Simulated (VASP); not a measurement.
# NaI (rock salt type) in VASP: a series of runs, part 2 of 2

VASP 6.6.1. The steps go on from the part before.

## 3. Single point, PBE

Input file INCAR:

```
ALGO = Normal
EDIFF = 1E-6
ENCUT = 520
GGA = PE
ISIF = 2
ISMEAR = -1
LASPH = True
LCHARG = False
LREAL = False
LWAVE = False
NBANDS = 14
NELM = 80
PREC = Accurate
SIGMA = 0.02
```

Input file KPOINTS:

```
k-points
0
Gamma
  6 6 6
```

Input file POSCAR:

```
NaI
1.0
    0.0000000000      3.2650000000      3.2650000000
    3.2650000000      0.0000000000      3.2650000000
    3.2650000000      3.2650000000      0.0000000000
Na I
1 1
Direct
    0.0000000000      0.0000000000      0.0000000000
    0.5000000000      0.5000000000      0.5000000000
```

Potentials or basis: VASP PAW PBE potentials, release 64 (Na_pv, I).

Command:

```
> cat potpaw_PBE.64/Na_pv/POTCAR potpaw_PBE.64/I/POTCAR > POTCAR
> mpirun -np 1 vasp_std > vasp.out
```

OUTCAR:

```text
EDIFF = 1E-6
   ENCUT = 520
   GGA = PE
   ISIF = 2
   ISMEAR = -1
   LASPH = True
   LREAL = False
   NELM = 80
   PREC = Accurate

 ion  position               nearest neighbor table
   1  0.000  0.000  0.000-
   2  0.500  0.500  0.500-

  LATTYP: Found a face centered cubic cell.
 ALAT       =     6.5300000000

  Lattice vectors:

 A1 = (   0.0000000000,   3.2650000000,   3.2650000000)
 A2 = (   3.2650000000,   0.0000000000,   3.2650000000)
 A3 = (   3.2650000000,   3.2650000000,   0.0000000000)

Analysis of symmetry for initial positions (statically):
=====================================================================
 Subroutine PRICEL returns:
 Original cell was already a primitive cell.

 Routine SETGRP: Setting up the symmetry group for a
 face centered cubic supercell.

 Subroutine GETGRP returns: Found 48 space group operations
 (whereof 48 operations were pure point group operations)
 out of a pool of 48 trial point group operations.

The static configuration has the point symmetry O_h .

Analysis of symmetry for dynamics (positions and initial velocities):
=====================================================================
 Subroutine PRICEL returns:
 Original cell was already a primitive cell.

 Routine SETGRP: Setting up the symmetry group for a
 face centered cubic supercell.

 Subroutine GETGRP returns: Found 48 space group operations
 (whereof 48 operations were pure point group operations)
 out of a pool of 48 trial point group operations.

The dynamic configuration has the point symmetry O_h .

 Subroutine INISYM returns: Found 48 space group operations
[... 110 lines left out ...]
  Fermi-wavevector in a.u.,A,eV,Ry     =   0.959160  1.812549 12.517192  0.919988
  Thomas-Fermi vector in A             =   2.088331
   LORBIT       =      0    0 simple, 1 ext, 2 COOP (PROOUT), +10 PAW based schemes
   GGA     = PE    functional components
   LHFCALC =     F    Hartree Fock is set to
   AEXX    =    0.0000 exact exchange contribution
   IVDW    =     0    specifies the selected vdW correction
   LEPSILON=     F    determine dielectric tensor
   LRPA    =     F    only Hartree local field effects (RPA)
 non-spin polarized calculation
  energy-cutoff  :      520.00
  volume of cell :       69.61
 maximum number of plane-waves:      1895
 NGX is ok and might be reduce to    36

 number of electron      13.9999993 magnetization

 Free energy of the ion-electron system (eV)
  ---------------------------------------------------
  ext. energy  EPLUGINS =         0.00000000
  ---------------------------------------------------
  free energy    TOTEN  =        -5.38743834 eV

  energy without entropy =       -5.38743834  energy(sigma->0) =       -5.38743834

 E-fermi :   1.1072     XC(G=0):  -7.5990

 val. band max:        0.6264518350   @ k =   0.0000   0.0000   0.0000
 cond. band min:       4.1982903746   @ k =   0.0000   0.0000   0.0000
 fundamental gap:      3.5718385396
 Fermi energy:         1.1072117415

 k-point     1 :       0.0000    0.0000    0.0000
  band No.  band energies     occupation
      1     -21.8461      2.00000
      2     -21.8461      2.00000
      3     -21.8461      2.00000
      4     -10.3253      2.00000
      5       0.6265      2.00000
      6       0.6265      2.00000
      7       0.6265      2.00000
      8       4.1983      0.00000
      9       8.5546      0.00000
     10       8.5546      0.00000
     11       8.5546      0.00000
     12      10.3300      0.00000
     13      10.3300      0.00000
     14      11.0409      0.00000
[... 241 lines left out ...]
      1     -21.8491      2.00000
      2     -21.8480      2.00000
      3     -21.8476      2.00000
      4      -9.9586      2.00000
      5      -0.9655      2.00000
      6      -0.4245      2.00000
      7      -0.2184      2.00000
      8       5.9350      0.00000
      9       7.1330      0.00000
     10       9.1055      0.00000
     11       9.1656      0.00000
     12      12.0803      0.00000
     13      12.9453      0.00000
     14      13.1023      0.00000

------------------------ aborting loop because EDIFF is reached ----------------------------------------

  FORCE on cell =-STRESS in cart. coord.  units (eV):
  Direction    XX          YY          ZZ          XY          YZ          ZX
  --------------------------------------------------------------------------------------
  -------------------------------------------------------------------------------------
  Total        0.0080584      0.0080584      0.0080584      0.0000000     -0.0000000      0.0000000
  in kB        0.1854734      0.1854734      0.1854734      0.0000000     -0.0000000      0.0000000
  external PRESSURE =       0.1854734 kB  Pullay stress =       0.0000000 kB

 VOLUME and BASIS-vectors are now :
 -----------------------------------------------------------------------------
  energy-cutoff  :      520.00
  volume of cell :       69.61
      direct lattice vectors                 reciprocal lattice vectors
     0.000000000  3.265000000  3.265000000    -0.153139357  0.153139357  0.153139357
     3.265000000  0.000000000  3.265000000     0.153139357 -0.153139357  0.153139357
     3.265000000  3.265000000  0.000000000     0.153139357  0.153139357 -0.153139357

 POSITION                                       TOTAL-FORCE (eV/Angst)
 -----------------------------------------------------------------------------------
      0.00000      0.00000      0.00000        -0.000000      0.000000      0.000000
      3.26500      3.26500      3.26500         0.000000     -0.000000     -0.000000
 -----------------------------------------------------------------------------------
    total drift:                                0.000000      0.000000      0.000000

  FREE ENERGIE OF THE ION-ELECTRON SYSTEM (eV)
  ---------------------------------------------------
  free  energy   TOTEN  =        -5.3874383403 eV

  energy  without entropy=       -5.3874383403  energy(sigma->0) =       -5.38743834
```

OSZICAR:

```text
N       E                     dE             d eps       ncg     rms          rms(c)
DAV:   1     0.857551781624E+02    0.85755E+02   -0.65514E+03   448   0.873E+02
DAV:   2     0.152110055408E+01   -0.84234E+02   -0.77790E+02   484   0.224E+02
DAV:   3    -0.528648621332E+01   -0.68076E+01   -0.67551E+01   598   0.607E+01
DAV:   4    -0.545374699652E+01   -0.16726E+00   -0.16722E+00   534   0.993E+00
DAV:   5    -0.545898583400E+01   -0.52388E-02   -0.52388E-02   606   0.176E+00    0.160E+00
DAV:   6    -0.539446989461E+01    0.64516E-01   -0.75292E-02   544   0.157E+00    0.108E+00
DAV:   7    -0.538526123965E+01    0.92087E-02   -0.67985E-02   580   0.132E+00    0.614E-01
DAV:   8    -0.538746415363E+01   -0.22029E-02   -0.56139E-03   526   0.586E-01    0.175E-01
DAV:   9    -0.538742313143E+01    0.41022E-04   -0.20275E-04   556   0.123E-01    0.439E-02
DAV:  10    -0.538743746264E+01   -0.14331E-04   -0.39691E-05   526   0.618E-02    0.114E-02
DAV:  11    -0.538743834029E+01   -0.87765E-06   -0.43306E-06   604   0.199E-02
   1 F= -.53874383E+01 E0= -.53874383E+01  d E =-.606000E-12
```

stdout:

```text
POSCAR found type information on POSCAR NaI
 POSCAR found :  2 types and       2 ions
 scaLAPACK will be used
 LDA part: xc-table for (Slater+PW92), standard interpolation
 POSCAR, INCAR and KPOINTS ok, starting setup
 FFT: planning ... GRIDC
 FFT: planning ... GRID_SOFT
 FFT: planning ... GRID
 WAVECAR not read
 entering main loop
```

Wall time 6.6 s (1 thread of Intel Xeon 6975P-C (Granite Rapids), shared host); peak memory 0.2 GiB.

What came out:

```
Free energy            : -5.3874 eV
Pressure               : 0.0 GPa
Band gap on the k mesh : 3.57 eV
```

Levels at points of the mesh, in eV from the valence-band top:
```tsv
k point	band 5	band 6	band 7	band 8	band 9	band 10
(0.00, 0.00, 0.00)	0.00	0.00	0.00	3.57	7.93	7.93
(0.50, 0.00, 0.00)	-2.09	-0.27	-0.27	5.09	7.42	7.42
(0.50, 0.50, 0.00)	-1.82	-0.71	-0.71	4.47	5.60	9.70
```

Caveat: spin-orbit coupling is left out, which moves the levels of the heavy elements.

## 4. Single point, PBE

Input file INCAR:

```
SYSTEM = NaI
PREC = Accurate
ENCUT = 520
EDIFF = 1E-7
ISMEAR = -1
SIGMA = 0.02
LREAL = .FALSE.
LASPH = .TRUE.
NELM = 80
ALGO = Normal
ISIF = 2
LWAVE = .FALSE.
LCHARG = .TRUE.
GGA = PE
LELF = .TRUE.
LVHAR = .TRUE.
NBANDS = 14
```

Input file KPOINTS:

```
regular mesh
0
G
  6 6 6
  0 0 0
```

POSCAR is that of step 3.

Command:

```
> cat potpaw_PBE.64/Na_pv/POTCAR potpaw_PBE.64/I/POTCAR > POTCAR
> mpirun -np 1 vasp_std > vasp.out
```

It took 7.9 s on 1 thread of Intel Xeon 6975P-C (Granite Rapids), shared host; peak memory 0.2 GiB.

It converged, with:

```yaml
Free_energy: -5.3874 eV
Pressure: 0.0 GPa
Band_gap_on_the_k_mesh: 3.57 eV
```

Levels at points of the mesh, in eV from the valence-band top:
| k point | band 3 | band 4 | band 5 | band 6 | band 7 | band 8 | band 9 | band 10 | band 11 | band 12 |
| --- | --- | --- | --- | --- | --- | --- | --- | --- | --- | --- |
| (0.00, 0.00, 0.00) | -22.47 | -10.95 | 0.00 | 0.00 | 0.00 | 3.57 | 7.93 | 7.93 | 7.93 | 9.70 |
| (0.50, 0.00, 0.00) | -22.47 | -10.66 | -2.09 | -0.27 | -0.27 | 5.09 | 7.42 | 7.42 | 8.54 | 10.24 |
| (0.50, 0.50, 0.00) | -22.47 | -10.59 | -1.82 | -0.71 | -0.71 | 4.47 | 5.60 | 9.70 | 11.14 | 11.14 |

Caveat: spin-orbit coupling is left out, which moves the levels of the heavy elements.
